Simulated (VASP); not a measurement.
# PbF2 (Fm-3m) in VASP: single point with PBE

Aim: the single point of PbF2 with PBE.

Program: VASP 6.6.1. These are calculated values, not measurements. Logs are shortened: lines on timing, memory, paths and dates and some standing lists are left out, and cuts for length are marked.

## 1. The cell of the first run

It takes space group Fm-3m (No. 225, cubic). The conventional cell has a = 5.916 Å, b = 5.916 Å, c = 5.916 Å, α = 90.00°, β = 90.00°, γ = 90.00°. Pb (site symmetry m-3m) has 8 F at 2.56 Å within 3.4 Å. Within 3.4 Å of F (site symmetry -43m) lie 4 Pb at 2.56 Å and 6 F at 2.96 Å.

## 2. Single point, PBE

The input, POSCAR:

```
PbF2
1.0
    0.0000000000      2.9579484323      2.9579484323
    2.9579484323      0.0000000000      2.9579484323
    2.9579484323      2.9579484323      0.0000000000
Pb F
1 2
Direct
    0.0000000000      0.0000000000      0.0000000000
    0.7500000000      0.7500000000      0.7500000000
    0.2500000000      0.2500000000      0.2500000000
```

The input, INCAR.step1:

```
  PREC = Accurate
  ENCUT = 520
  EDIFF = 1E-6
  ISMEAR = 0
  SIGMA = 0.1
  LREAL = False
  LASPH = True
  NELM = 120
  ALGO = Normal
  ISIF = 2
  LWAVE = False
  LCHARG = True
  GGA = PE
  NBANDS = 21
  GGA_COMPAT = False
  NEDOS = 2001
  LORBIT = 11
```

The input, KPOINTS.step1:

```
regular mesh
0
Gamma
  4 4 4
```

The input, INCAR.step2:

```
  PREC = Accurate
  ENCUT = 520
  EDIFF = 1E-6
  ISMEAR = -5
  SIGMA = 0.1
  LREAL = False
  LASPH = True
  NELM = 120
  ALGO = Normal
  ISIF = 2
  LWAVE = False
  LCHARG = False
  GGA = PE
  LORBIT = 10
  NBANDS = 21
  NEDOS = 2001
  ICHARG = 11
  GGA_COMPAT = False
```

The input, KPOINTS.step2:

```
regular mesh
0
Gamma
  6 6 6
```

Potentials or basis: VASP PAW PBE potentials, release 64 (Pb_d, F).

Started as:

```bash
cat potpaw_PBE.64/Pb_d/POTCAR potpaw_PBE.64/F/POTCAR > POTCAR
cp INCAR.step1 INCAR
cp KPOINTS.step1 KPOINTS
mpirun -np 1 vasp_std > vasp.out
cp INCAR.step2 INCAR
cp KPOINTS.step2 KPOINTS
mpirun -np 1 vasp_std > vasp.out
```

OUTCAR:

```text
PREC = Accurate
   ENCUT = 520
   EDIFF = 1E-6
   ISMEAR = -5
   LREAL = False
   LASPH = True
   NELM = 120
   ISIF = 2
   GGA = PE
   LORBIT = 10
   ICHARG = 11

 ion  position               nearest neighbor table
   1  0.000  0.000  0.000-   2 2.56   3 2.56   2 2.56   2 2.56   3 2.56   2 2.56   3 2.56   3 2.56

   2  0.750  0.750  0.750-   1 2.56   1 2.56   1 2.56   1 2.56
   3  0.250  0.250  0.250-   1 2.56   1 2.56   1 2.56   1 2.56

  LATTYP: Found a face centered cubic cell.
 ALAT       =     5.9158968646

  Lattice vectors:

 A1 = (   0.0000000000,   2.9579484323,   2.9579484323)
 A2 = (   2.9579484323,   0.0000000000,   2.9579484323)
 A3 = (   2.9579484323,   2.9579484323,   0.0000000000)

Analysis of symmetry for initial positions (statically):
=====================================================================
 Subroutine PRICEL returns:
 Original cell was already a primitive cell.

 Routine SETGRP: Setting up the symmetry group for a
 face centered cubic supercell.

 Subroutine GETGRP returns: Found 48 space group operations
 (whereof 48 operations were pure point group operations)
 out of a pool of 48 trial point group operations.

The static configuration has the point symmetry O_h .

Analysis of symmetry for dynamics (positions and initial velocities):
=====================================================================
 Subroutine PRICEL returns:
 Original cell was already a primitive cell.

 Routine SETGRP: Setting up the symmetry group for a
 face centered cubic supercell.

 Subroutine GETGRP returns: Found 48 space group operations
 (whereof 48 operations were pure point group operations)
 out of a pool of 48 trial point group operations.

The dynamic configuration has the point symmetry O_h .

 Subroutine INISYM returns: Found 48 space group operations
 (whereof 48 operations are pure point group operations),
 and found     1 'primitive' translations

----------------------------------------------------------------------------------------

                                     Primitive cell

  volume of cell :      51.7609

  direct lattice vectors                    reciprocal lattice vectors
     0.000000000  2.957948432  2.957948432    -0.169036077  0.169036077  0.169036077
     2.957948432  0.000000000  2.957948432     0.169036077 -0.169036077  0.169036077
     2.957948432  2.957948432  0.000000000     0.169036077  0.169036077 -0.169036077

  length of vectors
     4.183170790  4.183170790  4.183170790     0.292779074  0.292779074  0.292779074

  position of ions in fractional coordinates (direct lattice)
     0.000000000  0.000000000  0.000000000
     0.750000000  0.750000000  0.750000000
     0.250000000  0.250000000  0.250000000

  ion indices of the primitive-cell ions
   primitive index   ion index
                 1           1
                 2           2
                 3           3

----------------------------------------------------------------------------------------

 KPOINTS: regular mesh

Automatic generation of k-mesh.
 Grid dimensions read from file:
 generate k-points for:    6    6    6

 Generating k-lattice:

  Cartesian coordinates                     Fractional coordinates (reciprocal lattice)
    -0.028172680  0.028172680  0.028172680     0.166666667  0.000000000  0.000000000
     0.028172680 -0.028172680  0.028172680     0.000000000  0.166666667  0.000000000
     0.028172680  0.028172680 -0.028172680     0.000000000  0.000000000  0.166666667

  Length of vectors
     0.048796512  0.048796512  0.048796512

  Shift w.r.t. Gamma in fractional coordinates (k-lattice)
     0.000000000  0.000000000  0.000000000

 TETIRR: Found     35 inequivalent tetrahedra from     1296

 Subroutine IBZKPT returns following result:
 ===========================================

 Found     16 irreducible k-points:

 Following reciprocal coordinates:
            Coordinates               Weight
  0.000000  0.000000  0.000000      1.000000
  0.166667  0.000000  0.000000      8.000000
  0.333333  0.000000  0.000000      8.000000
  0.500000  0.000000  0.000000      4.000000
  0.166667  0.166667  0.000000      6.000000
  0.333333  0.166667  0.000000     24.000000
[... 8 lines left out ...]
 -0.333333  0.333333  0.166667     24.000000
 -0.333333  0.500000  0.166667     12.000000
   k-points           NKPTS =     16   k-points in BZ     NKDIM =     16   number of bands    NBANDS=     21
   number of dos      NEDOS =   2001   number of ions     NIONS =      3
   total plane-waves  NPLWV =  32768
   dimension x,y,z NGX =    32 NGY =   32 NGZ =   32
   dimension x,y,z NGXF=    64 NGYF=   64 NGZF=   64
   ions per type =               1   2
   NGX,Y,Z   is equivalent  to a cutoff of  12.72, 12.72, 12.72 a.u.
   NGXF,Y,Z  is equivalent  to a cutoff of  25.43, 25.43, 25.43 a.u.
 SYSTEM =  unknown system
   PREC   = accura    normal or accurate (medium, high low for compatibility)
   ISTART =      0    job   : 0-new  1-cont  2-samecut
   ICHARG =     11    charge: 1-file 2-atom 10-const
   ISPIN  =      1    spin polarized calculation?
   LNONCOLLINEAR =      F non collinear calculations
   LSORBIT =      F    spin-orbit coupling
   LASPH  =      T    aspherical Exc in radial PAW
   ENCUT  =  520.0 eV  38.22 Ry    6.18 a.u.   7.78  7.78  7.78*2*pi/ulx,y,z
   NELM   =    120;   NELMIN=  2; NELMDL=  0     # of ELM steps
   EDIFF  = 0.1E-05   stopping-criterion for ELM
   LREAL  =      F    real-space projection
   EDIFFG = 0.1E-04   stopping-criterion for IOM
   NSW    =      0    number of steps for IOM
   IBRION =     -1    ionic relax: 0-MD 1-quasi-New 2-CG
   NFREE  =      0    steps in history (QN), initial steepest desc. (CG)
   ISIF   =      2    stress and relaxation
   ISYM   =      2    0-nonsym 1-usesym 2-fastsym
   POTIM  = 0.5000    time-step for ionic-motion
   TEBEG  =    0.0;   TEEND  =   0.0 temperature during run
   PSTRESS=    0.0 pullay stress
   NELECT =      28.0000    total number of electrons
   NUPDOWN=      -1.0000    fix difference up-down
   EMIN   =  10.00;   EMAX   =-10.00  energy-range for DOS
   EFERMI =   0.00;   METHOD = LEGACY
   ISMEAR =    -5;   SIGMA  =   0.10  broadening in eV -4-tet -1-fermi 0-gaus
   EFERMI_NEDOS =   21; number of points for ismear=-14 and -15
   IALGO  =     38    algorithm
   IMIX   =      4    mixing-type and parameters
     AMIX     =   0.40;   BMIX     =  1.00
     AMIX_MAG =   1.60;   BMIX_MAG =  1.00
  volume/ion in A,a.u.               =      17.25       116.43
  Fermi-wavevector in a.u.,A,eV,Ry     =   1.333911  2.520727 24.209105  1.779319
  Thomas-Fermi vector in A             =   2.462733
   LORBIT       =     10    0 simple, 1 ext, 2 COOP (PROOUT), +10 PAW based schemes
   GGA     = PE    functional components
   LHFCALC =     F    Hartree Fock is set to
   AEXX    =    0.0000 exact exchange contribution
   IVDW    =     0    specifies the selected vdW correction
   LEPSILON=     F    determine dielectric tensor
   LRPA    =     F    only Hartree local field effects (RPA)
 non-spin polarized calculation
 Fermi weights with tetrahedron method with Bloechl corrections
  energy-cutoff  :      520.00
  volume of cell :       51.76
 maximum number of plane-waves:      1411

 number of electron      28.0000001 magnetization

 Free energy of the ion-electron system (eV)
  ---------------------------------------------------
  ext. energy  EPLUGINS =         0.00000000
  ---------------------------------------------------
  free energy    TOTEN  =       -14.32841350 eV

  energy without entropy =      -14.32841350  energy(sigma->0) =      -14.32841350

 E-fermi :   1.9429     XC(G=0):  -9.4352

 val. band max:        1.9383252460   @ k =  -0.3333   0.3333   0.1667
 cond. band min:       6.3764219924   @ k =   0.5000   0.5000   0.0000
 fundamental gap:      4.4380967464
 Fermi energy:         1.9429324720

 k-point     1 :       0.0000    0.0000    0.0000
  band No.  band energies     occupation
      1     -19.1846      2.00000
      2     -18.5534      2.00000
      3     -12.4852      2.00000
      4     -12.4852      2.00000
      5     -12.4852      2.00000
      6     -12.4211      2.00000
[... 13 lines left out ...]
     20      17.1227      0.00000
     21      19.5158      0.00000

 k-point     2 :       0.1667    0.0000    0.0000
  band No.  band energies     occupation
      1     -19.1311      2.00000
      2     -18.6017      2.00000
      3     -12.4748      2.00000
      4     -12.4748      2.00000
      5     -12.4294      2.00000
      6     -12.4204      2.00000
[... 13 lines left out ...]
     20      16.4901      0.00000
     21      18.5101      0.00000

 k-point     3 :       0.3333    0.0000    0.0000
  band No.  band energies     occupation
      1     -19.0050      2.00000
      2     -18.7140      2.00000
      3     -12.4656      2.00000
      4     -12.4656      2.00000
      5     -12.4071      2.00000
      6     -12.4071      2.00000
[... 13 lines left out ...]
     20      15.8862      0.00000
     21      16.9279      0.00000

 k-point     4 :       0.5000    0.0000    0.0000
  band No.  band energies     occupation
      1     -18.8924      2.00000
      2     -18.8181      2.00000
      3     -12.4663      2.00000
      4     -12.4663      2.00000
      5     -12.3952      2.00000
      6     -12.3952      2.00000
[... 13 lines left out ...]
     20      15.7192      0.00000
     21      16.2434      0.00000

 k-point     5 :       0.1667    0.1667    0.0000
  band No.  band energies     occupation
      1     -19.1150      2.00000
      2     -18.6150      2.00000
      3     -12.4632      2.00000
      4     -12.4632      2.00000
      5     -12.4295      2.00000
      6     -12.4229      2.00000
[... 13 lines left out ...]
     20      17.3750      0.00000
     21      18.5324      0.00000

 k-point     6 :       0.3333    0.1667    0.0000
  band No.  band energies     occupation
      1     -19.0194      2.00000
      2     -18.6985      2.00000
      3     -12.4486      2.00000
      4     -12.4486      2.00000
      5     -12.4230      2.00000
      6     -12.4041      2.00000
[... 13 lines left out ...]
     20      17.1639      0.00000
     21      18.0906      0.00000

 k-point     7 :       0.5000    0.1667    0.0000
  band No.  band energies     occupation
      1     -18.9008      2.00000
      2     -18.8044      2.00000
      3     -12.4491      2.00000
      4     -12.4488      2.00000
      5     -12.3953      2.00000
      6     -12.3896      2.00000
[... 13 lines left out ...]
     20      17.2861      0.00000
     21      17.9316      0.00000
[... 99 lines left out ...]
      1     -18.8578      2.00000
      2     -18.8380      2.00000
      3     -12.4422      2.00000
      4     -12.4154      2.00000
      5     -12.4143      2.00000
      6     -12.3322      2.00000
[... 13 lines left out ...]
     20      17.9178      0.00000
     21      18.6553      0.00000

 k-point    13 :       0.5000    0.5000    0.0000
  band No.  band energies     occupation
      1     -18.8993      2.00000
      2     -18.7904      2.00000
      3     -12.4584      2.00000
      4     -12.3964      2.00000
      5     -12.3950      2.00000
      6     -12.3950      2.00000
[... 13 lines left out ...]
     20      18.6509      0.00000
     21      19.2816      0.00000

 k-point    14 :       0.5000    0.3333    0.1667
  band No.  band energies     occupation
      1     -18.9350      2.00000
      2     -18.7689      2.00000
      3     -12.4434      2.00000
      4     -12.4224      2.00000
      5     -12.4188      2.00000
      6     -12.3758      2.00000
[... 13 lines left out ...]
     20      17.8935      0.00000
     21      18.7081      0.00000

 k-point    15 :      -0.3333    0.3333    0.1667
  band No.  band energies     occupation
      1     -18.8575      2.00000
      2     -18.8389      2.00000
      3     -12.4417      2.00000
      4     -12.4233      2.00000
      5     -12.4013      2.00000
      6     -12.3490      2.00000
[... 13 lines left out ...]
     20      18.5166      0.00000
     21      18.5554      0.00000

 k-point    16 :      -0.3333    0.5000    0.1667
  band No.  band energies     occupation
      1     -18.8726      2.00000
      2     -18.8185      2.00000
      3     -12.4475      2.00000
      4     -12.4064      2.00000
      5     -12.3950      2.00000
      6     -12.3604      2.00000
[... 13 lines left out ...]
     20      17.3311      0.00000
     21      18.5982      0.00000

------------------------ aborting loop because EDIFF is reached ----------------------------------------

  FORCE on cell =-STRESS in cart. coord.  units (eV):
  Direction    XX          YY          ZZ          XY          YZ          ZX
  --------------------------------------------------------------------------------------
  -------------------------------------------------------------------------------------
  Total        0.9501572      0.9501572      0.9501572     -0.0000000      0.0000000     -0.0000000
  in kB       29.4106263     29.4106263     29.4106263     -0.0000000      0.0000000     -0.0000000
  external PRESSURE =      29.4106263 kB  Pullay stress =       0.0000000 kB

 VOLUME and BASIS-vectors are now :
 -----------------------------------------------------------------------------
  energy-cutoff  :      520.00
  volume of cell :       51.76
      direct lattice vectors                 reciprocal lattice vectors
     0.000000000  2.957948432  2.957948432    -0.169036077  0.169036077  0.169036077
     2.957948432  0.000000000  2.957948432     0.169036077 -0.169036077  0.169036077
     2.957948432  2.957948432  0.000000000     0.169036077  0.169036077 -0.169036077

 POSITION                                       TOTAL-FORCE (eV/Angst)
 -----------------------------------------------------------------------------------
      0.00000      0.00000      0.00000         0.000000      0.000000      0.000000
      4.43692      4.43692      4.43692        -0.000000      0.000000     -0.000000
      1.47897      1.47897      1.47897        -0.000000     -0.000000      0.000000
 -----------------------------------------------------------------------------------
    total drift:                                0.000000     -0.000000      0.000000

  FREE ENERGIE OF THE ION-ELECTRON SYSTEM (eV)
  ---------------------------------------------------
  free  energy   TOTEN  =       -14.3284134985 eV

  energy  without entropy=      -14.3284134985  energy(sigma->0) =      -14.32841350

 total charge

# of ion       s       p       d       tot
------------------------------------------
    1        1.556   0.288   9.867  11.711
    2        1.742   4.327   0.000   6.070
    3        1.742   4.327   0.000   6.070
--------------------------------------------------
tot          5.040   8.943   9.867  23.850
```

Run time: 35 s. Hardware: 1 thread of Intel Xeon 8259CL, shared host; peak memory 0.17 GiB.

What came out:

```yaml
Valence_electrons_inside_the_program's_atomic_spheres: Pb 11.71; F 6.07
```

Caveat: the k points lie up to 0.46 Å⁻¹ apart; spin-orbit coupling is left out, which moves the levels of the heavy elements.
